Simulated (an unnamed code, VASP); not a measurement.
**TaS2 in VASP and in the unnamed code**

File INCAR:

```
PREC = Accurate
ENCUT = 400
EDIFF = 1E-6
ISMEAR = 0
SIGMA = 0.04
LREAL = False
LASPH = True
NELM = 120
ALGO = Normal
ISIF = 2
LWAVE = False
LCHARG = True
LDIPOL = True
IDIPOL = 3
DIPOL = 0.5 0.5 0.379
GGA = PS
IVDW = 12
LELF = True
LVHAR = True
LVACPOTAV = True
NBANDS = 18
GGA_COMPAT = False
NELMDL = -8
```

File KPOINTS:

```
Automatic mesh
0
Gamma
  12 12 1
```

File POSCAR:

```
TaS2
1.0
    3.2277828054      0.0000000000      0.0000000000
   -1.6138914027      2.7953419074      0.0000000000
    0.0000000000      0.0000000000     24.5200000000
S Ta
2 1
Direct
    0.6666666667      0.3333333333      0.3141438493
    0.6666666667      0.3333333333      0.4427660008
    0.3333333333      0.6666666667      0.3786425373
```

Input for the unnamed code:

```yaml
crystal:
  lattice:
    - [3.2277828054, 0.0, 0.0]
    - [-1.6138914027, 2.7953419074, 0.0]
    - [0.0, 0.0, 24.52]
  atoms:
    - { symbol: S, position: [0.6666666667, 0.3333333333, 0.3141438493] }
    - { symbol: Ta, position: [0.3333333333, 0.6666666667, 0.3786425373] }
    - { symbol: S, position: [0.6666666667, 0.3333333333, 0.4427660008] }
basis:
  ecutwfc: 420
kpoints:
  mp_grid: { grid: [12, 12, 1] }
hamiltonian:
  xc: pbesol
  dispersion: d3bj
  pseudopotentials: { kind: paw, paw: { folder: soft_1 } }
scf:
  occupations: { method: gaussian, width: 0.04 }
  n_extra_bands: 7
  max_iter: 160
output:
  forces: true
  eigenvalues: true
  write_density: true
  write_potential: true
  elf: true
  volumetric_format: npy
efield:
  axis: 3
  dipole_correction: true
```

Alike in both runs: task single point; functional PBEsol; dispersion D3(BJ); k mesh 12 × 12 × 1; occupations gaussian, width 0.04 eV; no spin polarisation.

|  | VASP | unnamed code |
| --- | --- | --- |
| version | VASP 6.6.1 | unnamed code |
| potentials or method | VASP PAW PBE potentials, release 64 (S, Ta_pv), cutoff 400 eV | scalar-relativistic, plane waves, PAW |
| valence electrons in the cell | 23 | 25 |

The unnamed code gave:

| Quantity | Value |
| --- | --- |
| gap on the k mesh at the Fermi level (eV) | none |
| rms of the force components (eV/Å) | 0.049 |

Estimate VASP's values.

gap on the k mesh at the Fermi level (eV): none; rms of the force components (eV/Å): 0.051.

VASP's potentials were made for PBE, not for PBEsol, and the unnamed code warns of the same on its side. A gap of «none» marks a metal or a gap that the smearing closes. VASP's potentials hold 23 valence electrons a cell and the unnamed code's 25, so a difference there can come from the potentials and not from the codes. The unnamed code's warnings: xc potential rough in thin density.

Neither program's run includes spin-orbit coupling.

Run times:

|  | VASP | unnamed code |
| --- | --- | --- |
| wall time | not given | 4 s |
| run on | 1 core | 2 threads |
| processor | Intel Xeon 8259CL | Intel Xeon 6975P-C (Granite Rapids) |
| launch command | `mpirun -np 1 vasp_std > vasp.out` | `dft run input.yaml --threads 2 --pin off --max-ram 5120MiB --backend cpu --events-out ev --progress --plain --runs-dir out` |

Each time is that of a single run on a host shared with other jobs, which can slow it. A time includes anything else that the run computed. The unnamed code was a development build.
